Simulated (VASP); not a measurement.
Set up this calculation in VASP 6.6.1, as the native input.

```
Task                   : single point
Functional             : PBE
Dispersion             : D3(BJ)
Potentials or basis    : VASP PAW PBE potentials, release 64 (Ga_d, Se)
Cutoff                 : 500 eV
k mesh                 : 4 × 4 × 4
Occupations            : fermi-dirac, width 0.1 eV
Spin                   : no spin polarisation
Dipole correction      : no
Further INCAR settings : ALGO = Normal; EDIFF = 1e-06; NBANDS = 30
```

The structure of Ga3Se lies in POSCAR:

```
Ga3Se
1.0
    4.3485334909      0.0021836273      0.0006210316
    0.0021836273      4.4875444064     -0.0006711148
    0.0006210316     -0.0006711148      4.3852444727
Ga Se
3 1
Direct
    0.0008500000      0.5021400000      0.4971400000
    0.5029800000      0.0005700000      0.5061300000
    0.5008500000      0.4974000000      0.0063700000
    0.9934600000      0.0000500000      0.9935300000
```

These files were run (other wordings do the same):

INCAR

```
SYSTEM = Ga3Se
PREC = Accurate ; ENCUT = 500
EDIFF = 1E-6 ; ISMEAR = -1
SIGMA = 0.1 ; LREAL = .False.
LASPH = .True. ; NELM = 120
ALGO = Normal ; ISIF = 2
LWAVE = .False. ; LCHARG = .False.
GGA = PE ; IVDW = 12
NBANDS = 30 ; GGA_COMPAT = .False.
```

KPOINTS

```
Automatic mesh
0
Gamma
  4 4 4
  0 0 0
```

Potentials or basis: VASP PAW PBE potentials, release 64 (Ga_d, Se).

Launch:

```bash
$ cat potpaw_PBE.64/Ga_d/POTCAR potpaw_PBE.64/Se/POTCAR > POTCAR
$ mpirun -np 1 vasp_std > vasp.out
```

It gave:

```json
{
  "Pressure": "-1.8 GPa",
  "Largest force": "0.033 eV/Å",
  "Dispersion energy per atom": "-0.298 eV"
}
```

Caveat: the k points lie up to 0.36 Å⁻¹ apart; pairwise dispersion overbinds metals, which lowers pressure and volume.

It took 24 s on 1 thread of Intel(R) Xeon(R) 6975P-C (Granite Rapids), with other jobs on the host, peak memory 0.23 GiB.
